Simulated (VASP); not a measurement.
# Hf3Br (Im-3m) in VASP: single point with PBE+D4

Aim: the single point of Hf3Br with PBE+D4.

Program: VASP 6.6.1. These are calculated values, not measurements. Logs are shortened: lines on timing, memory, paths and dates and some standing lists are left out, and cuts for length are marked.

## Step 1: The cell of the first run

Symmetry: Im-3m, No. 229, cubic system. The conventional cell has a = 5.767 Å, b = 5.767 Å, c = 5.767 Å, α = 90.00°, β = 90.00°, γ = 90.00°. Hf (site symmetry 4/mmm) has 4 Hf at 2.88 Å and 2 Br at 2.88 Å within 3.8 Å. Within 3.8 Å of Br (site symmetry m-3m) lie 6 Hf at 2.88 Å.

## Step 2: Single point, PBE+D4

Contents of INCAR:

```
SYSTEM = Hf3Br
PREC = Accurate
ENCUT = 500
EDIFF = 1E-6
ISMEAR = -4
SIGMA = 0.1
LREAL = .False.
LASPH = .True.
NELM = 120
ALGO = Normal
ISIF = 2
LWAVE = .False.
LCHARG = .False.
GGA = PE
IVDW = 13
NBANDS = 26
GGA_COMPAT = .False.
```

Contents of KPOINTS:

```
Automatic mesh
0
Gamma
  12 12 12
  0 0 0
```

Contents of POSCAR:

```
Hf3Br
1.0
   -2.8835182393      2.8835182393      2.8835182393
    2.8835182393     -2.8835182393      2.8835182393
    2.8835182393      2.8835182393     -2.8835182393
Hf Br
3 1
Direct
    0.0000000000      0.5000000000      0.5000000000
    0.5000000000      0.0000000000      0.5000000000
    0.5000000000      0.5000000000      0.0000000000
    0.0000000000      0.0000000000      0.0000000000
```

Potentials or basis: VASP PAW PBE potentials, release 64 (Hf_pv, Br).

Command:

```bash
> cat potpaw_PBE.64/Hf_pv/POTCAR potpaw_PBE.64/Br/POTCAR > POTCAR
> mpirun -np 1 vasp_std > vasp.out
```

OUTCAR:

```text
SYSTEM = Hf3Br
   PREC = Accurate
   ENCUT = 500
   EDIFF = 1E-6
   ISMEAR = -4
   LREAL = .False.
   LASPH = .True.
   NELM = 120
   ISIF = 2
   GGA = PE
   IVDW = 13

 ion  position               nearest neighbor table
   1  0.000  0.500  0.500-   2 2.88   3 2.88   4 2.88   4 2.88   3 2.88   2 2.88
   2  0.500  0.000  0.500-   1 2.88   3 2.88   4 2.88   3 2.88   4 2.88   1 2.88
   3  0.500  0.500  0.000-   1 2.88   2 2.88   4 2.88   2 2.88   1 2.88   4 2.88
   4  0.000  0.000  0.000-   1 2.88   2 2.88   3 2.88   1 2.88   2 2.88   3 2.88

  LATTYP: Found a body centered cubic cell.
 ALAT       =     5.7670364786

  Lattice vectors:

 A1 = (  -2.8835182393,   2.8835182393,   2.8835182393)
 A2 = (   2.8835182393,  -2.8835182393,   2.8835182393)
 A3 = (   2.8835182393,   2.8835182393,  -2.8835182393)

Analysis of symmetry for initial positions (statically):
=====================================================================
 Subroutine PRICEL returns:
 Original cell was already a primitive cell.

 Routine SETGRP: Setting up the symmetry group for a
 body centered cubic supercell.

 Subroutine GETGRP returns: Found 48 space group operations
 (whereof 48 operations were pure point group operations)
 out of a pool of 48 trial point group operations.

The static configuration has the point symmetry O_h .

Analysis of symmetry for dynamics (positions and initial velocities):
=====================================================================
 Subroutine PRICEL returns:
 Original cell was already a primitive cell.

 Routine SETGRP: Setting up the symmetry group for a
 body centered cubic supercell.

 Subroutine GETGRP returns: Found 48 space group operations
 (whereof 48 operations were pure point group operations)
 out of a pool of 48 trial point group operations.

The dynamic configuration has the point symmetry O_h .

 Subroutine INISYM returns: Found 48 space group operations
 (whereof 48 operations are pure point group operations),
 and found     1 'primitive' translations

----------------------------------------------------------------------------------------

                                     Primitive cell

  volume of cell :      95.9021

  direct lattice vectors                    reciprocal lattice vectors
    -2.883518239  2.883518239  2.883518239     0.000000000  0.173399285  0.173399285
     2.883518239 -2.883518239  2.883518239     0.173399285  0.000000000  0.173399285
     2.883518239  2.883518239 -2.883518239     0.173399285  0.173399285  0.000000000

  length of vectors
     4.994400095  4.994400095  4.994400095     0.245223620  0.245223620  0.245223620

  position of ions in fractional coordinates (direct lattice)
     0.000000000  0.500000000  0.500000000
     0.500000000  0.000000000  0.500000000
     0.500000000  0.500000000  0.000000000
     0.000000000  0.000000000  0.000000000

  ion indices of the primitive-cell ions
   primitive index   ion index
                 1           1
                 2           2
                 3           3
                 4           4

----------------------------------------------------------------------------------------

 KPOINTS: Automatic mesh

Automatic generation of k-mesh.
 Grid dimensions read from file:
 generate k-points for:   12   12   12

 Generating k-lattice:

  Cartesian coordinates                     Fractional coordinates (reciprocal lattice)
     0.000000000  0.014449940  0.014449940     0.083333333  0.000000000  0.000000000
     0.014449940  0.000000000  0.014449940     0.000000000  0.083333333  0.000000000
     0.014449940  0.014449940  0.000000000     0.000000000  0.000000000  0.083333333

  Length of vectors
     0.020435302  0.020435302  0.020435302

  Shift w.r.t. Gamma in fractional coordinates (k-lattice)
     0.000000000  0.000000000  0.000000000

 TETIRR: Found   1910 inequivalent tetrahedra from    10368

 Subroutine IBZKPT returns following result:
 ===========================================

 Found     72 irreducible k-points:

 Following reciprocal coordinates:
            Coordinates               Weight
  0.000000  0.000000  0.000000      1.000000
  0.083333  0.000000  0.000000     12.000000
  0.166667  0.000000  0.000000     12.000000
  0.250000  0.000000  0.000000     12.000000
  0.333333  0.000000  0.000000     12.000000
  0.416667  0.000000  0.000000     12.000000
[... 16 lines left out ...]
  0.333333  0.083333  0.083333     24.000000
  0.416667  0.083333  0.083333     12.000000
 [... further k-points ...]
   k-points           NKPTS =     72   k-points in BZ     NKDIM =     72   number of bands    NBANDS=     26
   number of dos      NEDOS =    301   number of ions     NIONS =      4
   total plane-waves  NPLWV =  46656
   dimension x,y,z NGX =    36 NGY =   36 NGZ =   36
   dimension x,y,z NGXF=    72 NGYF=   72 NGZF=   72
   ions per type =               3   1
   NGX,Y,Z   is equivalent  to a cutoff of  11.98, 11.98, 11.98 a.u.
   NGXF,Y,Z  is equivalent  to a cutoff of  23.97, 23.97, 23.97 a.u.
 SYSTEM =  Hf3Br
   PREC   = accura    normal or accurate (medium, high low for compatibility)
   ISTART =      0    job   : 0-new  1-cont  2-samecut
   ICHARG =      2    charge: 1-file 2-atom 10-const
   ISPIN  =      1    spin polarized calculation?
   LNONCOLLINEAR =      F non collinear calculations
   LSORBIT =      F    spin-orbit coupling
   LASPH  =      T    aspherical Exc in radial PAW
   ENCUT  =  500.0 eV  36.75 Ry    6.06 a.u.   9.11  9.11  9.11*2*pi/ulx,y,z
   NELM   =    120;   NELMIN=  2; NELMDL= -5     # of ELM steps
   EDIFF  = 0.1E-05   stopping-criterion for ELM
   LREAL  =      F    real-space projection
   EDIFFG = 0.1E-04   stopping-criterion for IOM
   NSW    =      0    number of steps for IOM
   IBRION =     -1    ionic relax: 0-MD 1-quasi-New 2-CG
   NFREE  =      0    steps in history (QN), initial steepest desc. (CG)
   ISIF   =      2    stress and relaxation
   ISYM   =      2    0-nonsym 1-usesym 2-fastsym
   POTIM  = 0.5000    time-step for ionic-motion
   TEBEG  =    0.0;   TEEND  =   0.0 temperature during run
   PSTRESS=    0.0 pullay stress
   NELECT =      37.0000    total number of electrons
   NUPDOWN=      -1.0000    fix difference up-down
   EMIN   =  10.00;   EMAX   =-10.00  energy-range for DOS
   EFERMI =   0.00;   METHOD = LEGACY
   ISMEAR =    -4;   SIGMA  =   0.10  broadening in eV -4-tet -1-fermi 0-gaus
   EFERMI_NEDOS =   21; number of points for ismear=-14 and -15
   IALGO  =     38    algorithm
   IMIX   =      4    mixing-type and parameters
     AMIX     =   0.40;   BMIX     =  1.00
     AMIX_MAG =   1.60;   BMIX_MAG =  1.00
  volume/ion in A,a.u.               =      23.98       161.79
  Fermi-wavevector in a.u.,A,eV,Ry     =   1.191789  2.252155 19.325185  1.420361
  Thomas-Fermi vector in A             =   2.327842
   LORBIT       =      0    0 simple, 1 ext, 2 COOP (PROOUT), +10 PAW based schemes
   GGA     = PE    functional components
   LHFCALC =     F    Hartree Fock is set to
   AEXX    =    0.0000 exact exchange contribution
   IVDW    =    13    specifies the selected vdW correction
   LEPSILON=     F    determine dielectric tensor
   LRPA    =     F    only Hartree local field effects (RPA)
 non-spin polarized calculation
 Fermi weights with tetrahedron method witout Bloechl corrections
  energy-cutoff  :      500.00
  volume of cell :       95.90
 maximum number of plane-waves:      2491
   NGX = 19   NGY = 19   NGZ = 19

 number of electron      36.9999991 magnetization

 Free energy of the ion-electron system (eV)
  ---------------------------------------------------
  ext. energy  EPLUGINS =         0.00000000
  ---------------------------------------------------
  free energy    TOTEN  =       -28.63204424 eV

  energy without entropy =      -28.63204424  energy(sigma->0) =      -28.63204424

 E-fermi :   4.7941     XC(G=0): -10.5953

 val. band max:        4.8433500068   @ k =   0.4167   0.1667  -0.0000
 cond. band min:       4.7249299657   @ k =  -0.3333   0.5000   0.1667
 fundamental gap:     -0.1184200411
 Fermi energy:         4.7941388806

 k-point     1 :       0.0000    0.0000    0.0000
  band No.  band energies     occupation
      1     -26.3528      2.00000
      2     -26.3528      2.00000
      3     -26.3528      2.00000
      4     -26.2700      2.00000
      5     -26.2700      2.00000
      6     -26.2700      2.00000
[... 18 lines left out ...]
     25       8.2372      0.00000
     26       9.2294      0.00000

 k-point     2 :       0.0833    0.0000    0.0000
  band No.  band energies     occupation
      1     -26.3531      2.00000
      2     -26.3382      2.00000
      3     -26.3373      2.00000
      4     -26.2718      2.00000
      5     -26.2698      2.00000
      6     -26.2687      2.00000
[... 18 lines left out ...]
     25       8.1749      0.00000
     26       8.8335      0.00000

 k-point     3 :       0.1667    0.0000    0.0000
  band No.  band energies     occupation
      1     -26.3538      2.00000
      2     -26.2973      2.00000
      3     -26.2928      2.00000
      4     -26.2748      2.00000
      5     -26.2694      2.00000
      6     -26.2641      2.00000
[... 18 lines left out ...]
     25       7.9562      0.00000
     26       8.1824      0.00000

 k-point     4 :       0.2500    0.0000    0.0000
  band No.  band energies     occupation
      1     -26.3547      2.00000
      2     -26.2872      2.00000
      3     -26.2688      2.00000
      4     -26.2641      2.00000
      5     -26.2224      2.00000
      6     -26.2149      2.00000
[... 18 lines left out ...]
     25       7.5368      0.00000
     26       7.8421      0.00000
[... 496 lines left out ...]
      1     -26.2987      2.00000
      2     -26.2957      2.00000
      3     -26.2625      2.00000
      4     -26.2570      2.00000
      5     -26.1318      2.00000
      6     -26.1209      2.00000
[... 18 lines left out ...]
     25       7.7018      0.00000
     26       7.9031      0.00000

 k-point    23 :       0.3333    0.0833    0.0833
  band No.  band energies     occupation
      1     -26.3044      2.00000
      2     -26.2963      2.00000
      3     -26.2617      2.00000
      4     -26.2540      2.00000
      5     -26.0211      2.00000
      6     -26.0075      2.00000
[... 18 lines left out ...]
     25       7.3227      0.00000
     26       7.7402      0.00000

 k-point    24 :       0.4167    0.0833    0.0833
  band No.  band energies     occupation
      1     -26.3065      2.00000
      2     -26.2966      2.00000
      3     -26.2614      2.00000
      4     -26.2529      2.00000
      5     -25.9024      2.00000
      6     -25.8964      2.00000
[... 18 lines left out ...]
     25       6.9911      0.00000
     26       7.5922      0.00000

 [... further k-points ...]

------------------------ aborting loop because EDIFF is reached ----------------------------------------

  DFT-D4 for vdW energy calculation

  Edisp (eV):   -0.87318

  FORCE on cell =-STRESS in cart. coord.  units (eV):
  Direction    XX          YY          ZZ          XY          YZ          ZX
  --------------------------------------------------------------------------------------
  -------------------------------------------------------------------------------------
  Total      -1.06662    -1.06662    -1.06662     0.00000     0.00000    -0.00000
  in kB     -17.81942   -17.81942   -17.81942     0.00000     0.00000    -0.00000
  external pressure =      -17.82 kB  Pullay stress =        0.00 kB

 VOLUME and BASIS-vectors are now :
 -----------------------------------------------------------------------------
  energy-cutoff  :      500.00
  volume of cell :       95.90
      direct lattice vectors                 reciprocal lattice vectors
    -2.883518239  2.883518239  2.883518239     0.000000000  0.173399285  0.173399285
     2.883518239 -2.883518239  2.883518239     0.173399285  0.000000000  0.173399285
     2.883518239  2.883518239 -2.883518239     0.173399285  0.173399285  0.000000000

 POSITION                                       TOTAL-FORCE (eV/Angst)
 -----------------------------------------------------------------------------------
      2.88352      0.00000      0.00000         0.000000     -0.000000     -0.000000
      0.00000      2.88352      0.00000        -0.000000     -0.000000     -0.000000
      0.00000      0.00000      2.88352        -0.000000      0.000000     -0.000000
      0.00000      0.00000      0.00000        -0.000000      0.000000      0.000000
 -----------------------------------------------------------------------------------
    total drift:                                0.000000      0.000000     -0.000000

  FREE ENERGIE OF THE ION-ELECTRON SYSTEM (eV)
  ---------------------------------------------------
  free  energy   TOTEN  =       -29.5052219238 eV

  energy  without entropy=      -29.5052219238  energy(sigma->0) =      -29.50522192
```

It took 2.3 min on 1 thread of Intel Xeon 8481C, shared host; peak memory 0.32 GiB.

What came out:

- Free energy: -29.5052 eV
- Pressure: -1.8 GPa
- Band gap on the k mesh: zero (an odd number of electrons rules out a gap without spin polarisation)
- Dispersion energy per atom: -0.218 eV

Caveat: spin-orbit coupling is left out, which moves the levels of the heavy elements; tetrahedron occupations give inexact forces and stress in metals.
